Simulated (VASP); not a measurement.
# Cs (I4/mmm) in VASP: notebook

The runs below take Cs through single point, with LDA.

All numbers are computed with VASP 6.6.1; they aren't measurements. Logs are shortened: lines on timing, memory, paths and dates and some standing lists are left out, and cuts for length are marked.

**1. The cell of the first run**

It takes space group I4/mmm (No. 139, tetragonal). The conventional cell has a = 5.500 Å, b = 5.500 Å, c = 8.194 Å, α = 90.00°, β = 90.00°, γ = 90.00°.

**2. Single point, LDA**

INCAR

```
SYSTEM = Cs
ALGO     = Normal         ! electronic algorithm
EDIFF    = 1E-7           ! SCF threshold, eV
ENCUT    = 520            ! plane-wave cutoff, eV
GGA      = CA             ! functional
ISIF     = 2              ! what is computed and relaxed
ISMEAR   = -1             ! smearing method
LASPH    = .TRUE.         ! aspherical terms in the spheres
LCHARG   = .FALSE.        ! write CHGCAR
LREAL    = .FALSE.        ! projectors in reciprocal space
LWAVE    = .FALSE.        ! write WAVECAR
NBANDS   = 10             ! bands
NELM     = 100            ! most SCF steps
PREC     = Accurate       ! precision mode
SIGMA    = 0.1            ! smearing width, eV
```

KPOINTS

```
k-points
0
G
  6 6 6
  0 0 0
```

POSCAR

```
Cs
1.0
   -2.7500754600      2.7500754600      4.0972389800
    2.7500754600     -2.7500754600      4.0972389800
    2.7500754600      2.7500754600     -4.0972389800
Cs
1
Direct
    0.0000000000      0.0000000000      0.0000000000
```

Potentials or basis: VASP PAW LDA potentials, release 64 (Cs_sv).

The run is started by

```
$ cat potpaw_LDA.64/Cs_sv/POTCAR > POTCAR
$ mpirun -np 1 vasp_std > vasp.out
```

OUTCAR:

```text
SYSTEM = Cs
   EDIFF = 1E-7
   ENCUT = 520
   GGA = CA
   ISIF = 2
   ISMEAR = -1
   LASPH = .TRUE.
   LREAL = .FALSE.
   NELM = 100
   PREC = Accurate

 ion  position               nearest neighbor table
   1  0.000  0.000  0.000-

  LATTYP: Found a body centered tetragonal cell.
 ALAT       =     5.5001509200
 C/A-ratio  =     1.4898642018

  Lattice vectors:

 A1 = (  -2.7500754600,   2.7500754600,   4.0972389800)
 A2 = (   2.7500754600,  -2.7500754600,   4.0972389800)
 A3 = (   2.7500754600,   2.7500754600,  -4.0972389800)

Analysis of symmetry for initial positions (statically):
=====================================================================
 Subroutine PRICEL returns:
 Original cell was already a primitive cell.

 Routine SETGRP: Setting up the symmetry group for a
 body centered tetragonal supercell.

 Subroutine GETGRP returns: Found 16 space group operations
 (whereof 16 operations were pure point group operations)
 out of a pool of 16 trial point group operations.

The static configuration has the point symmetry D_4h.

Analysis of symmetry for dynamics (positions and initial velocities):
=====================================================================
 Subroutine PRICEL returns:
 Original cell was already a primitive cell.

 Routine SETGRP: Setting up the symmetry group for a
 body centered tetragonal supercell.

 Subroutine GETGRP returns: Found 16 space group operations
 (whereof 16 operations were pure point group operations)
 out of a pool of 16 trial point group operations.

The dynamic configuration has the point symmetry D_4h.

 Subroutine INISYM returns: Found 16 space group operations
 (whereof 16 operations are pure point group operations),
 and found     1 'primitive' translations

----------------------------------------------------------------------------------------

                                     Primitive cell

  volume of cell :     123.9483

  direct lattice vectors                    reciprocal lattice vectors
    -2.750075460  2.750075460  4.097238980     0.000000000  0.181813193  0.122033399
     2.750075460 -2.750075460  4.097238980     0.181813193  0.000000000  0.122033399
     2.750075460  2.750075460 -4.097238980     0.181813193  0.181813193  0.000000000

  length of vectors
     5.649176695  5.649176695  5.649176695     0.218970746  0.218970746  0.257122683

  position of ions in fractional coordinates (direct lattice)
     0.000000000  0.000000000  0.000000000

  ion indices of the primitive-cell ions
   primitive index   ion index
                 1           1

----------------------------------------------------------------------------------------

 KPOINTS: k-points

Automatic generation of k-mesh.
 Grid dimensions read from file:
 generate k-points for:    6    6    6

 Generating k-lattice:

  Cartesian coordinates                     Fractional coordinates (reciprocal lattice)
     0.000000000  0.030302199  0.020338900     0.166666667 -0.000000000  0.000000000
     0.030302199  0.000000000  0.020338900    -0.000000000  0.166666667  0.000000000
     0.030302199  0.030302199  0.000000000     0.000000000  0.000000000  0.166666667

  Length of vectors
     0.036495124  0.036495124  0.042853781

  Shift w.r.t. Gamma in fractional coordinates (k-lattice)
     0.000000000  0.000000000  0.000000000

 Subroutine IBZKPT returns following result:
 ===========================================

 Found     30 irreducible k-points:

 Following reciprocal coordinates:
            Coordinates               Weight
  0.000000  0.000000  0.000000      1.000000
  0.166667 -0.000000  0.000000      8.000000
  0.333333  0.000000  0.000000      8.000000
  0.500000 -0.000000  0.000000      4.000000
  0.166667  0.166667  0.000000      8.000000
  0.333333  0.166667  0.000000     16.000000
[... 16 lines left out ...]
 -0.333333 -0.333333  0.166667      8.000000
 -0.166667 -0.333333  0.166667      8.000000
 [... further k-points ...]
   k-points           NKPTS =     30   k-points in BZ     NKDIM =     30   number of bands    NBANDS=     10
   number of dos      NEDOS =    301   number of ions     NIONS =      1
   total plane-waves  NPLWV =  74088
   dimension x,y,z NGX =    42 NGY =   42 NGZ =   42
   dimension x,y,z NGXF=    84 NGYF=   84 NGZF=   84
   ions per type =               1
   NGX,Y,Z   is equivalent  to a cutoff of  12.36, 12.36, 12.36 a.u.
   NGXF,Y,Z  is equivalent  to a cutoff of  24.72, 24.72, 24.72 a.u.
 SYSTEM =  Cs
   PREC   = accura    normal or accurate (medium, high low for compatibility)
   ISTART =      0    job   : 0-new  1-cont  2-samecut
   ICHARG =      2    charge: 1-file 2-atom 10-const
   ISPIN  =      1    spin polarized calculation?
   LNONCOLLINEAR =      F non collinear calculations
   LSORBIT =      F    spin-orbit coupling
   LASPH  =      T    aspherical Exc in radial PAW
   ENCUT  =  520.0 eV  38.22 Ry    6.18 a.u.  10.50 10.50 10.50*2*pi/ulx,y,z
   NELM   =    100;   NELMIN=  2; NELMDL= -5     # of ELM steps
   EDIFF  = 0.1E-06   stopping-criterion for ELM
   LREAL  =      F    real-space projection
   EDIFFG = 0.1E-05   stopping-criterion for IOM
   NSW    =      0    number of steps for IOM
   IBRION =     -1    ionic relax: 0-MD 1-quasi-New 2-CG
   NFREE  =      0    steps in history (QN), initial steepest desc. (CG)
   ISIF   =      2    stress and relaxation
   ISYM   =      2    0-nonsym 1-usesym 2-fastsym
   POTIM  = 0.5000    time-step for ionic-motion
   TEBEG  =    0.0;   TEEND  =   0.0 temperature during run
   PSTRESS=    0.0 pullay stress
   NELECT =       9.0000    total number of electrons
   NUPDOWN=      -1.0000    fix difference up-down
   EMIN   =  10.00;   EMAX   =-10.00  energy-range for DOS
   EFERMI =   0.00;   METHOD = LEGACY
   ISMEAR =    -1;   SIGMA  =   0.10  broadening in eV -4-tet -1-fermi 0-gaus
   EFERMI_NEDOS =   21; number of points for ismear=-14 and -15
   IALGO  =     38    algorithm
   IMIX   =      4    mixing-type and parameters
     AMIX     =   0.40;   BMIX     =  1.00
     AMIX_MAG =   1.60;   BMIX_MAG =  1.00
  volume/ion in A,a.u.               =     123.95       836.44
  Fermi-wavevector in a.u.,A,eV,Ry     =   0.682981  1.290648  6.346621  0.466463
  Thomas-Fermi vector in A             =   1.762213
   LORBIT       =      0    0 simple, 1 ext, 2 COOP (PROOUT), +10 PAW based schemes
   GGA     = CA    functional components
   LHFCALC =     F    Hartree Fock is set to
   AEXX    =    0.0000 exact exchange contribution
   IVDW    =     0    specifies the selected vdW correction
   LEPSILON=     F    determine dielectric tensor
   LRPA    =     F    only Hartree local field effects (RPA)
 non-spin polarized calculation
  energy-cutoff  :      520.00
  volume of cell :      123.95
 maximum number of plane-waves:      3372
   NGX = 21   NGY = 21   NGZ = 21

 number of electron       9.0000001 magnetization

 Free energy of the ion-electron system (eV)
  ---------------------------------------------------
  ext. energy  EPLUGINS =         0.00000000
  ---------------------------------------------------
  free energy    TOTEN  =        -0.96674909 eV

  energy without entropy =       -0.91906564  energy(sigma->0) =       -0.94290736

 E-fermi :   0.0930     XC(G=0):  -5.3526

 val. band max:        0.0723317608   @ k =   0.5000  -0.0000   0.0000
 cond. band min:       0.0969019669   @ k =  -0.3333   0.3333   0.1667
 fundamental gap:      0.0245702061
 Fermi energy:         0.0929699328

 k-point     1 :       0.0000    0.0000    0.0000
  band No.  band energies     occupation
      1     -23.7561      2.00000
      2     -10.5037      2.00000
      3     -10.5019      2.00000
      4     -10.5019      2.00000
      5      -1.4963      2.00000
      6       2.3481      0.00000
      7       2.5190      0.00000
      8       2.5190      0.00000
      9       3.2799      0.00000
     10       3.5995      0.00000

 k-point     2 :       0.1667   -0.0000    0.0000
  band No.  band energies     occupation
      1     -23.7551      2.00000
      2     -10.5300      2.00000
      3     -10.5079      2.00000
      4     -10.5046      2.00000
      5      -1.2296      2.00000
      6       2.0398      0.00000
      7       2.4807      0.00000
      8       2.6275      0.00000
      9       3.1930      0.00000
     10       3.4129      0.00000

 k-point     3 :       0.3333    0.0000    0.0000
  band No.  band energies     occupation
      1     -23.7529      2.00000
      2     -10.5839      2.00000
      3     -10.5173      2.00000
      4     -10.5101      2.00000
      5      -0.5339      1.99622
      6       1.3711      0.00001
      7       2.3427      0.00000
      8       2.5636      0.00000
      9       3.6333      0.00000
     10       3.6607      0.00000

 k-point     4 :       0.5000   -0.0000    0.0000
  band No.  band energies     occupation
      1     -23.7518      2.00000
      2     -10.6103      2.00000
      3     -10.5220      2.00000
      4     -10.5128      2.00000
      5       0.0723      1.10283
      6       0.8824      0.00075
      7       2.2257      0.00000
      8       2.4489      0.00000
      9       4.1260      0.00000
     10       4.1571      0.00000

 k-point     5 :       0.1667    0.1667    0.0000
  band No.  band energies     occupation
      1     -23.7537      2.00000
      2     -10.5530      2.00000
      3     -10.5241      2.00000
      4     -10.5104      2.00000
      5      -0.8228      1.99979
      6       1.7479      0.00000
      7       2.2435      0.00000
      8       2.8122      0.00000
      9       2.8328      0.00000
     10       3.7515      0.00000

 k-point     6 :       0.3333    0.1667    0.0000
  band No.  band energies     occupation
      1     -23.7519      2.00000
      2     -10.5893      2.00000
      3     -10.5362      2.00000
      4     -10.5197      2.00000
      5      -0.0599      1.64373
      6       1.2227      0.00002
      7       1.9479      0.00000
      8       2.5371      0.00000
      9       3.5084      0.00000
     10       4.0492      0.00000
[... 183 lines left out ...]
 k-point    21 :      -0.3333    0.5000    0.1667
  band No.  band energies     occupation
      1     -23.7509      2.00000
      2     -10.5852      2.00000
      3     -10.5580      2.00000
      4     -10.5323      2.00000
      5       0.7646      0.00242
      6       0.9164      0.00053
      7       1.5024      0.00000
      8       2.4939      0.00000
      9       3.4937      0.00000
     10       4.2168      0.00000

 k-point    22 :      -0.1667    0.5000    0.1667
  band No.  band energies     occupation
      1     -23.7517      2.00000
      2     -10.5972      2.00000
      3     -10.5366      2.00000
      4     -10.5184      2.00000
      5       0.1636      0.66101
      6       1.0047      0.00022
      7       1.8660      0.00000
      8       2.6595      0.00000
      9       3.6844      0.00000
     10       4.1817      0.00000

 k-point    23 :      -0.3333   -0.3333    0.1667
  band No.  band energies     occupation
      1     -23.7518      2.00000
      2     -10.5789      2.00000
      3     -10.5432      2.00000
      4     -10.5267      2.00000
      5      -0.0083      1.46700
      6       1.4200      0.00000
      7       1.5647      0.00000
      8       2.7900      0.00000
      9       3.4080      0.00000
     10       4.0934      0.00000

 k-point    24 :      -0.1667   -0.3333    0.1667
  band No.  band energies     occupation
      1     -23.7532      2.00000
      2     -10.5654      2.00000
      3     -10.5222      2.00000
      4     -10.5171      2.00000
      5      -0.6230      1.99845
      6       1.5577      0.00000
      7       2.0563      0.00000
      8       2.7998      0.00000
      9       3.1634      0.00000
     10       3.9041      0.00000

 [... further k-points ...]

------------------------ aborting loop because EDIFF is reached ----------------------------------------

  FORCE on cell =-STRESS in cart. coord.  units (eV):
  Direction    XX          YY          ZZ          XY          YZ          ZX
  --------------------------------------------------------------------------------------
  -------------------------------------------------------------------------------------
  Total       -0.3035552     -0.3035552     -0.3212573      0.0000000      0.0000000      0.0000000
  in kB       -3.9238078     -3.9238078     -4.1526278      0.0000000      0.0000000      0.0000000
  external PRESSURE =      -4.0000811 kB  Pullay stress =       0.0000000 kB

 VOLUME and BASIS-vectors are now :
 -----------------------------------------------------------------------------
  energy-cutoff  :      520.00
  volume of cell :      123.95
      direct lattice vectors                 reciprocal lattice vectors
    -2.750075460  2.750075460  4.097238980     0.000000000  0.181813193  0.122033399
     2.750075460 -2.750075460  4.097238980     0.181813193  0.000000000  0.122033399
     2.750075460  2.750075460 -4.097238980     0.181813193  0.181813193  0.000000000

 POSITION                                       TOTAL-FORCE (eV/Angst)
 -----------------------------------------------------------------------------------
      0.00000      0.00000      0.00000         0.000000      0.000000     -0.000000
 -----------------------------------------------------------------------------------
    total drift:                               -0.000000      0.000000      0.000000

  FREE ENERGIE OF THE ION-ELECTRON SYSTEM (eV)
  ---------------------------------------------------
  free  energy   TOTEN  =        -0.9667490861 eV

  energy  without entropy=       -0.9190656401  energy(sigma->0) =       -0.94290736
```

Wall time 12 s (1 thread of Intel Xeon 6975P-C (Granite Rapids), shared host); peak memory 0.2 GiB.

What came out:

```
Free energy            : -0.9667 eV
Pressure               : -0.4 GPa
Band gap on the k mesh : zero (an odd number of electrons rules out a gap without spin polarisation)
```

Caveat: spin-orbit coupling is left out, which moves the levels of the heavy elements.

**3. Single point, LDA**

INCAR

```
SYSTEM = Cs
ALGO = Normal ; EDIFF = 1E-7
ENCUT = 520 ; ISIF = 2
ISMEAR = -1 ; LASPH = .TRUE.
LCHARG = .FALSE. ; LREAL = .FALSE.
LWAVE = .FALSE. ; NBANDS = 10
NELM = 80 ; PREC = Accurate
SIGMA = 0.1
```

KPOINTS is that of step 2.

POSCAR is that of step 2.

Potentials or basis: VASP PAW LDA potentials, release 64 (Cs_sv).

The run is started by

```
$ cat potpaw_LDA.64/Cs_sv/POTCAR > POTCAR
$ mpirun -np 1 vasp_std > vasp.out
```

OUTCAR:

```text
SYSTEM = Cs
   EDIFF = 1E-7
   ENCUT = 520
   ISIF = 2
   ISMEAR = -1
   LASPH = .TRUE.
   LREAL = .FALSE.
   NELM = 80
   PREC = Accurate

 ion  position               nearest neighbor table
   1  0.000  0.000  0.000-

  LATTYP: Found a body centered tetragonal cell.
 ALAT       =     5.5001509200
 C/A-ratio  =     1.4898642018

  Lattice vectors:

 A1 = (  -2.7500754600,   2.7500754600,   4.0972389800)
 A2 = (   2.7500754600,  -2.7500754600,   4.0972389800)
 A3 = (   2.7500754600,   2.7500754600,  -4.0972389800)

[... 488 lines left out ...]
     10       3.9041      0.00000

 [... further k-points ...]

------------------------ aborting loop because EDIFF is reached ----------------------------------------

  FORCE on cell =-STRESS in cart. coord.  units (eV):
  Direction    XX          YY          ZZ          XY          YZ          ZX
  --------------------------------------------------------------------------------------
  -------------------------------------------------------------------------------------
  Total       -0.3035552     -0.3035552     -0.3212573      0.0000000      0.0000000      0.0000000
  in kB       -3.9238078     -3.9238078     -4.1526278      0.0000000      0.0000000      0.0000000
  external PRESSURE =      -4.0000811 kB  Pullay stress =       0.0000000 kB

 VOLUME and BASIS-vectors are now :
 -----------------------------------------------------------------------------
  energy-cutoff  :      520.00
  volume of cell :      123.95
      direct lattice vectors                 reciprocal lattice vectors
    -2.750075460  2.750075460  4.097238980     0.000000000  0.181813193  0.122033399
     2.750075460 -2.750075460  4.097238980     0.181813193  0.000000000  0.122033399
     2.750075460  2.750075460 -4.097238980     0.181813193  0.181813193  0.000000000

 POSITION                                       TOTAL-FORCE (eV/Angst)
 -----------------------------------------------------------------------------------
      0.00000      0.00000      0.00000         0.000000      0.000000     -0.000000
 -----------------------------------------------------------------------------------
    total drift:                               -0.000000      0.000000      0.000000

  FREE ENERGIE OF THE ION-ELECTRON SYSTEM (eV)
  ---------------------------------------------------
  free  energy   TOTEN  =        -0.9667490861 eV

  energy  without entropy=       -0.9190656401  energy(sigma->0) =       -0.94290736
```

OSZICAR:

```text
N       E                     dE             d eps       ncg     rms          rms(c)
DAV:   1     0.520800314735E+02    0.52080E+02   -0.29108E+03   600   0.627E+02
DAV:   2     0.440434962721E+01   -0.47676E+02   -0.45479E+02   788   0.107E+02
DAV:   3    -0.880143809421E+00   -0.52845E+01   -0.52767E+01   676   0.415E+01
DAV:   4    -0.966103935054E+00   -0.85960E-01   -0.85942E-01   752   0.622E+00
DAV:   5    -0.966685622940E+00   -0.58169E-03   -0.58167E-03   820   0.486E-01    0.121E-01
DAV:   6    -0.966500039719E+00    0.18558E-03   -0.10762E-03   842   0.147E-01    0.809E-02
DAV:   7    -0.966714325902E+00   -0.21429E-03   -0.21833E-03   820   0.208E-01    0.319E-02
DAV:   8    -0.966747786617E+00   -0.33461E-04   -0.65524E-05   700   0.491E-02    0.409E-03
DAV:   9    -0.966748877027E+00   -0.10904E-05   -0.25941E-06   814   0.762E-03    0.220E-03
DAV:  10    -0.966749072265E+00   -0.19524E-06   -0.72464E-07   702   0.386E-03    0.738E-04
DAV:  11    -0.966749086093E+00   -0.13828E-07   -0.37157E-08   454   0.941E-04
   1 F= -.96674909E+00 E0= -.94290736E+00  d E =-.476834E-01
```

It took 12 s on 1 thread of Intel Xeon 6975P-C (Granite Rapids), shared host; peak memory 0.21 GiB.

What came out:

```
Free energy            : -0.9667 eV
Pressure               : -0.4 GPa
Band gap on the k mesh : zero (an odd number of electrons rules out a gap without spin polarisation)
```

Caveat: spin-orbit coupling is left out, which moves the levels of the heavy elements.

The gap in the log of VASP goes by the Fermi energy; the results here count the filled bands.